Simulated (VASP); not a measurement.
# MgS (Fm-3m) in VASP: single point with PBE

Aim: the single point of MgS with PBE.

All numbers are computed with VASP 6.6.1; they aren't measurements. Logs are shortened: lines on timing, memory, paths and dates and some standing lists are left out, and cuts for length are marked.

**1. The cell of the first run**

The structure is cubic, space group Fm-3m (No. 225). The conventional cell has a = 5.230 Å, b = 5.230 Å, c = 5.230 Å, α = 90.00°, β = 90.00°, γ = 90.00°. Within 3.4 Å of Mg (site symmetry m-3m) lie 6 S at 2.61 Å. S (site symmetry m-3m) has 6 Mg at 2.61 Å within 3.4 Å.

**2. Single point, PBE, non-collinear spin, zero start, spin-orbit coupling**

INCAR

```
SYSTEM = MgS
PREC     = Accurate       ! precision mode
ENCUT    = 600            ! plane-wave cutoff, eV
EDIFF    = 1E-6           ! SCF threshold, eV
ISMEAR   = 0              ! smearing method
SIGMA    = 0.02           ! smearing width, eV
LREAL    = .False.        ! projectors in reciprocal space
LASPH    = .True.         ! aspherical terms in the spheres
NELM     = 200            ! most SCF steps
ALGO     = Normal         ! electronic algorithm
ISIF     = 2              ! what is computed and relaxed
LWAVE    = .False.        ! write WAVECAR
LCHARG   = .False.        ! write CHGCAR
MAGMOM   = 0 0 0 0 0 0    ! initial moments
LORBIT   = 11             ! projections on sites
LSORBIT  = .True.         ! spin-orbit coupling
GGA_COMPAT= .False.      
LORBMOM  = .True.       
GGA      = PE             ! functional
NBANDS   = 20             ! bands
```

KPOINTS

```
Automatic mesh
0
Gamma
  10 10 10
  0 0 0
```

POSCAR

```
MgS
1.0
    0.0000000000      2.6147886073      2.6147886073
    2.6147886073      0.0000000000      2.6147886073
    2.6147886073      2.6147886073      0.0000000000
Mg S
1 1
Direct
    0.0000000000      0.0000000000      0.0000000000
    0.5000000000      0.5000000000      0.5000000000
```

Potentials or basis: VASP PAW PBE potentials, release 64 (Mg, S).

Run with:

```sh
$ cat potpaw_PBE.64/Mg/POTCAR potpaw_PBE.64/S/POTCAR > POTCAR
$ mpirun -np 1 vasp_ncl > vasp.out
```

OUTCAR:

```text
SYSTEM = MgS
   PREC = Accurate
   ENCUT = 600
   EDIFF = 1E-6
   ISMEAR = 0
   LREAL = .False.
   LASPH = .True.
   NELM = 200
   ISIF = 2
   LORBIT = 11
   LSORBIT = .True.
   GGA = PE

 ion  position               nearest neighbor table
   1  0.000  0.000  0.000-   2 2.61   2 2.61   2 2.61   2 2.61   2 2.61   2 2.61
   2  0.500  0.500  0.500-   1 2.61   1 2.61   1 2.61   1 2.61   1 2.61   1 2.61

  LATTYP: Found a face centered cubic cell.
 ALAT       =     5.2295772146

  Lattice vectors:

 A1 = (   0.0000000000,   2.6147886073,   2.6147886073)
 A2 = (   2.6147886073,   0.0000000000,   2.6147886073)
 A3 = (   2.6147886073,   2.6147886073,   0.0000000000)

Analysis of symmetry for initial positions (statically):
=====================================================================
 Subroutine PRICEL returns:
 Original cell was already a primitive cell.

 Routine SETGRP: Setting up the symmetry group for a
 face centered cubic supercell.

 Subroutine GETGRP returns: Found 48 space group operations
 (whereof 48 operations were pure point group operations)
 out of a pool of 48 trial point group operations.

The static configuration has the point symmetry O_h .

Analysis of symmetry for dynamics (positions and initial velocities):
=====================================================================
 Subroutine PRICEL returns:
 Original cell was already a primitive cell.

 Routine SETGRP: Setting up the symmetry group for a
 face centered cubic supercell.

 Subroutine GETGRP returns: Found 48 space group operations
 (whereof 48 operations were pure point group operations)
 out of a pool of 48 trial point group operations.

The dynamic configuration has the point symmetry O_h .

Analysis of structural, dynamic, and magnetic symmetry:
=====================================================================
 Subroutine PRICEL returns:
 Original cell was already a primitive cell.

 Routine SETGRP: Setting up the symmetry group for a
 face centered cubic supercell.

 Subroutine GETGRP returns: Found 48 space group operations
 (whereof 48 operations were pure point group operations)
 out of a pool of 48 trial point group operations.

The overall configuration has the point symmetry O_h .

 Subroutine INISYM returns: Found 48 space group operations
 (whereof 48 operations are pure point group operations),
 and found     1 'primitive' translations

----------------------------------------------------------------------------------------

                                     Primitive cell

  volume of cell :      35.7552

  direct lattice vectors                    reciprocal lattice vectors
     0.000000000  2.614788607  2.614788607    -0.191220047  0.191220047  0.191220047
     2.614788607  0.000000000  2.614788607     0.191220047 -0.191220047  0.191220047
     2.614788607  2.614788607  0.000000000     0.191220047  0.191220047 -0.191220047

  length of vectors
     3.697869511  3.697869511  3.697869511     0.331202837  0.331202837  0.331202837

  position of ions in fractional coordinates (direct lattice)
     0.000000000  0.000000000  0.000000000
     0.500000000  0.500000000  0.500000000

  ion indices of the primitive-cell ions
   primitive index   ion index
                 1           1
                 2           2

----------------------------------------------------------------------------------------

 KPOINTS: Automatic mesh

Automatic generation of k-mesh.
 Grid dimensions read from file:
 generate k-points for:   10   10   10

 Generating k-lattice:

  Cartesian coordinates                     Fractional coordinates (reciprocal lattice)
    -0.019122005  0.019122005  0.019122005     0.100000000  0.000000000  0.000000000
     0.019122005 -0.019122005  0.019122005     0.000000000  0.100000000  0.000000000
     0.019122005  0.019122005 -0.019122005     0.000000000  0.000000000  0.100000000

  Length of vectors
[... 97 lines left out ...]
 number of electron       7.9999999 magnetization      -0.0000000     -0.0000000     -0.0000000

 Free energy of the ion-electron system (eV)
  ---------------------------------------------------
  ext. energy  EPLUGINS =         0.00000000
  ---------------------------------------------------
  free energy    TOTEN  =        -8.50430221 eV

  energy without entropy =       -8.50430221  energy(sigma->0) =       -8.50430221

 E-fermi :   3.7155     XC(G=0):  -9.6261

 val. band max:        3.6219715185   @ k =   0.0000   0.0000   0.0000
 cond. band min:       6.3337526426   @ k =   0.5000   0.5000   0.0000
 fundamental gap:      2.7117811241
 Fermi energy:         3.7154783087

 k-point     1 :       0.0000    0.0000    0.0000
  band No.  band energies     occupation
      1      -8.9904      1.00000
      2      -8.9904      1.00000
      3       3.5292      1.00000
      4       3.5292      1.00000
      5       3.6220      1.00000
      6       3.6220      1.00000
[... 541 lines left out ...]
     19      16.7917      0.00000
     20      16.7917      0.00000

 [... further k-points ...]

------------------------ aborting loop because EDIFF is reached ----------------------------------------

  FORCE on cell =-STRESS in cart. coord.  units (eV):
  Direction    XX          YY          ZZ          XY          YZ          ZX
  --------------------------------------------------------------------------------------
  -------------------------------------------------------------------------------------
  Total       -0.0586832     -0.0586832     -0.0586832     -0.0000000      0.0000000      0.0000000
  in kB       -2.6295673     -2.6295673     -2.6295673     -0.0000000      0.0000000      0.0000000
  external PRESSURE =      -2.6295673 kB  Pullay stress =       0.0000000 kB

 VOLUME and BASIS-vectors are now :
 -----------------------------------------------------------------------------
  energy-cutoff  :      600.00
  volume of cell :       35.76
      direct lattice vectors                 reciprocal lattice vectors
     0.000000000  2.614788607  2.614788607    -0.191220047  0.191220047  0.191220047
     2.614788607  0.000000000  2.614788607     0.191220047 -0.191220047  0.191220047
     2.614788607  2.614788607  0.000000000     0.191220047  0.191220047 -0.191220047

 POSITION                                       TOTAL-FORCE (eV/Angst)
 -----------------------------------------------------------------------------------
      0.00000      0.00000      0.00000         0.000000     -0.000000      0.000000
      2.61479      2.61479      2.61479        -0.000000      0.000000     -0.000000
 -----------------------------------------------------------------------------------
    total drift:                                0.000000      0.000000      0.000000

  FREE ENERGIE OF THE ION-ELECTRON SYSTEM (eV)
  ---------------------------------------------------
  free  energy   TOTEN  =        -8.5043022091 eV

  energy  without entropy=       -8.5043022091  energy(sigma->0) =       -8.50430221

 orbital moment (x)

 # of ion     p       d       tot
 ----------------------------------------
  1        -0.000  -0.000  -0.000
  2        -0.000   0.000  -0.000
 ----------------------------------------
           -0.000  -0.000  -0.000

 orbital moment (y)

 # of ion     p       d       tot
 ----------------------------------------
  1         0.000  -0.000   0.000
  2        -0.000   0.000  -0.000
 ----------------------------------------
           -0.000  -0.000  -0.000

 orbital moment (z)

 # of ion     p       d       tot
 ----------------------------------------
  1         0.000   0.000   0.000
  2         0.000   0.000   0.000
 ----------------------------------------
            0.000   0.000   0.000

 Spin-Orbit-Coupling matrix elements

 Ion:    1  E_soc:     -0.0000343
 l=   1
     0.0000000    -0.0000057    -0.0000057
    -0.0000057     0.0000000    -0.0000057
    -0.0000057    -0.0000057     0.0000000
 l=   2
     0.0000000     0.0000000     0.0000000     0.0000000    -0.0000000
     0.0000000     0.0000000    -0.0000000     0.0000000    -0.0000000
     0.0000000    -0.0000000     0.0000000    -0.0000000     0.0000000
     0.0000000     0.0000000    -0.0000000     0.0000000    -0.0000000
    -0.0000000    -0.0000000     0.0000000    -0.0000000     0.0000000
 l=   3
     0.0000000     0.0000000     0.0000000     0.0000000     0.0000000     0.0000000     0.0000000
     0.0000000     0.0000000     0.0000000     0.0000000     0.0000000     0.0000000     0.0000000
     0.0000000     0.0000000     0.0000000     0.0000000     0.0000000     0.0000000     0.0000000
     0.0000000     0.0000000     0.0000000     0.0000000     0.0000000     0.0000000     0.0000000
     0.0000000     0.0000000     0.0000000     0.0000000     0.0000000     0.0000000     0.0000000
     0.0000000     0.0000000     0.0000000     0.0000000     0.0000000     0.0000000     0.0000000
     0.0000000     0.0000000     0.0000000     0.0000000     0.0000000     0.0000000     0.0000000

 Ion:    2  E_soc:     -0.0016268
 l=   1
     0.0000000    -0.0002711    -0.0002711
    -0.0002711     0.0000000    -0.0002711
    -0.0002711    -0.0002711     0.0000000
 l=   2
     0.0000000     0.0000000     0.0000000     0.0000000     0.0000000
     0.0000000     0.0000000     0.0000000     0.0000000     0.0000000
     0.0000000     0.0000000     0.0000000     0.0000000     0.0000000
     0.0000000     0.0000000     0.0000000     0.0000000     0.0000000
     0.0000000     0.0000000     0.0000000     0.0000000     0.0000000
 l=   3
     0.0000000     0.0000000     0.0000000     0.0000000     0.0000000     0.0000000     0.0000000
     0.0000000     0.0000000     0.0000000     0.0000000     0.0000000     0.0000000     0.0000000
     0.0000000     0.0000000     0.0000000     0.0000000     0.0000000     0.0000000     0.0000000
     0.0000000     0.0000000     0.0000000     0.0000000     0.0000000     0.0000000     0.0000000
     0.0000000     0.0000000     0.0000000     0.0000000     0.0000000     0.0000000     0.0000000
     0.0000000     0.0000000     0.0000000     0.0000000     0.0000000     0.0000000     0.0000000
     0.0000000     0.0000000     0.0000000     0.0000000     0.0000000     0.0000000     0.0000000

 total charge

# of ion       s       p       d       tot
------------------------------------------
    1        0.135   0.124   0.038   0.298
    2        1.314   2.495   0.000   3.809
--------------------------------------------------
tot          1.449   2.619   0.038   4.107

 magnetization (x)

# of ion       s       p       d       tot
------------------------------------------
    1       -0.000   0.000  -0.000  -0.000
    2        0.000   0.000   0.000   0.000
--------------------------------------------------
tot         -0.000   0.000  -0.000  -0.000

 magnetization (y)

# of ion       s       p       d       tot
------------------------------------------
    1       -0.000   0.000   0.000  -0.000
    2        0.000   0.000   0.000   0.000
--------------------------------------------------
tot          0.000   0.000   0.000   0.000

 magnetization (z)

# of ion       s       p       d       tot
------------------------------------------
    1       -0.000   0.000  -0.000  -0.000
    2       -0.000  -0.000   0.000  -0.000
--------------------------------------------------
tot         -0.000  -0.000  -0.000  -0.000
```

Wall time 2.7 min (1 thread of Intel Xeon (Emerald Rapids), shared host); peak memory 0.31 GiB.

What came out:

* Free energy: -8.5043 eV
* Pressure: -0.3 GPa
* Net moment: 0.00 μB per cell
* Valence electrons inside the program's atomic spheres: Mg 0.30; S 3.81

Moments on the atoms (μB; x, y, z):
```
Mg  0.00 0.00 0.00
S   0.00 0.00 0.00
```
